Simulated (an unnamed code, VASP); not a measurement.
# One calculation of In3Se, two programs

The input INCAR:

```
  PREC = Accurate
  ENCUT = 520
  EDIFF = 1E-7
  ISMEAR = 0
  SIGMA = 0.1
  LREAL = False
  LASPH = True
  NELM = 80
  ALGO = Normal
  ISIF = 2
  LWAVE = False
  LCHARG = True
  GGA = PE
  LELF = True
  LVHAR = True
  NBANDS = 30
```

KPOINTS

```
regular mesh
0
Gamma
  6 6 6
```

POSCAR

```
In3Se
1.0
    4.7937309883     -0.0010392344      0.0035528640
   -0.0010392344      4.8027233654     -0.0167690621
    0.0035528640     -0.0167690621      4.7742928897
In Se
3 1
Direct
   -0.0016971394      0.5059387232      0.4904018631
    0.4916757581     -0.0037270354      0.4923255439
    0.4998088013      0.4980509728     -0.0035194149
   -0.0060098120     -0.0035348163     -0.0103759147
```

Input for the unnamed code:

```yaml
crystal:
  lattice:
    - [4.7937309883, -0.0010392344, 0.003552864]
    - [-0.0010392344, 4.8027233654, -0.0167690621]
    - [0.003552864, -0.0167690621, 4.7742928897]
  atoms:
    - { symbol: In, position: [-0.0016971394, 0.5059387232, 0.4904018631] }
    - { symbol: In, position: [0.4916757581, -0.0037270354, 0.4923255439] }
    - { symbol: In, position: [0.4998088013, 0.4980509728, -0.0035194149] }
    - { symbol: Se, position: [-0.006009812, -0.0035348163, -0.0103759147] }
basis:
  ecutwfc: 420
kpoints:
  mp_grid: { grid: [6, 6, 6] }
hamiltonian:
  xc: pbe
scf:
  occupations: { method: gaussian, width: 0.1 }
output:
  forces: true
  stress: true
  eigenvalues: true
```

Change from the starting cell: all atoms moved at random (sigma 0.04 Å), cell strained at random (1 %).

Alike in both runs: task single point; functional PBE; k mesh 6 × 6 × 6; occupations gaussian, width 0.1 eV; no spin polarisation.

```csv
,VASP,unnamed code
version,VASP 6.6.1,unnamed code
potentials or method,"VASP PAW PBE potentials, release 64 (In_d, Se), cutoff 520 eV","scalar-relativistic, plane waves, PAW"
valence electrons in the cell,45,55
```

|  | VASP | unnamed code | unnamed code less VASP |
| --- | --- | --- | --- |
| gap on the k mesh at the Fermi level (eV) | none | none | - |
| pressure (GPa) | 0.0 | 0.0 | +0.02 |
| rms of the force components (eV/Å) | 0.034 | 0.034 | 0.0000 |

Atom by atom the forces differ by 0.000 eV/Å (rms over components). A gap of «none» marks a metal or a gap that the smearing closes. With one functional, cell and mesh, what is left measures potentials, basis and numerics. VASP's potentials hold 45 valence electrons a cell and the unnamed code's 55, so a difference there can come from the potentials and not from the codes.

Time and hardware:

- unnamed code: 20 s of wall time on 1 thread of an Intel Xeon Platinum 8488C (Sapphire Rapids), started by `dft run input.yaml --threads 1 --pin off --max-ram 2560MiB --backend cpu --events-out ev --progress --plain --runs-dir out`.

Each time is that of a single run on a host shared with other jobs, which can slow it. A time includes anything else that the run computed. The unnamed code was a development build.
